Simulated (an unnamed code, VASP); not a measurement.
One calculation of BN, two programs

Contents of INCAR:

```
  PREC = Accurate
  ENCUT = 600
  EDIFF = 1E-6
  ISMEAR = 0
  SIGMA = 0.02
  LREAL = False
  LASPH = True
  NELM = 100
  ALGO = Normal
  ISIF = 3
  LWAVE = False
  LCHARG = False
  IBRION = 2
  NSW = 100
  EDIFFG = -0.002
```

File KPOINTS:

```
regular mesh
0
Gamma
  12 12 12
```

Contents of POSCAR:

```
BN
1.0
    0.0000000000      1.7894738744      1.7894738744
    1.7894738744      0.0000000000      1.7894738744
    1.7894738744      1.7894738744      0.0000000000
B N
1 1
Direct
    0.0000000000      0.0000000000      0.0000000000
    0.2500000000      0.2500000000      0.2500000000
```

Input for the unnamed code:

```yaml
crystal:
  lattice:
    - [0.0, 1.7894738744, 1.7894738744]
    - [1.7894738744, 0.0, 1.7894738744]
    - [1.7894738744, 1.7894738744, 0.0]
  atoms:
    - { symbol: B, position: [0.0, 0.0, 0.0] }
    - { symbol: "N", position: [0.25, 0.25, 0.25] }
basis:
  ecutwfc: 600.0
kpoints:
  mp_grid: { grid: [12, 12, 12] }
hamiltonian:
  xc: lda
  pseudopotentials: { kind: paw, paw: { folder: soft_1 } }
scf:
  occupations: { method: gaussian, width: 0.02 }
output:
  forces: true
  stress: true
  eigenvalues: true
  write_density: true
  write_potential: true
  elf: true
  volumetric_format: npy
relax:
  adjacent_minimum: "off"
  f_tol: 0.002
  max_steps: 80
  cell: { stress_tol: 0.02 }
```

Alike in both runs: task relaxation of cell and atoms; functional LDA; k mesh 12 × 12 × 12; occupations gaussian, width 0.02 eV; no spin polarisation.

|  | VASP | unnamed code |
| --- | --- | --- |
| version | VASP 6.6.1 | unnamed code |
| potentials or method | VASP PAW LDA potentials, release 64 (B, N), cutoff 600 eV | scalar-relativistic, plane waves, PAW |
| valence electrons in the cell | 8 | 8 |

VASP gave:

- gap on the k mesh at the Fermi level, each at its own relaxed structure (eV): 4.38
- relaxed volume (Å³/atom): 5.75
- relaxed cell length with the largest relative difference (Å): 2.533

**Question.** What did the unnamed code give for the same quantities?

**Answer.** gap on the k mesh at the Fermi level, each at its own relaxed structure (eV): 4.39; relaxed volume (Å³/atom): 5.74; relaxed cell length with the largest relative difference (Å): 2.531.

LDA's correlation is that of Perdew and Zunger in VASP and of Perdew and Wang (1992) in the unnamed code.

Cost of the runs:

|  | unnamed code | VASP |
| --- | --- | --- |
| wall time | 2.4 s | not given |
| run on | 2 threads | 1 core |
| processor | Intel Xeon 6975P-C (Granite Rapids) | Intel Xeon Platinum 8488C (Sapphire Rapids) |
| launch command | `dft run input.yaml --threads 2 --pin off --max-ram 6144MiB --backend cpu --events-out ev --progress --plain --runs-dir out` | `mpirun -np 1 vasp_std > vasp.out` |

Each time is that of a single run on a shared host, so it is rough. The unnamed code's time covers its whole relaxation, of 4 steps. The unnamed code was a development build. These times show the scale of the cost.
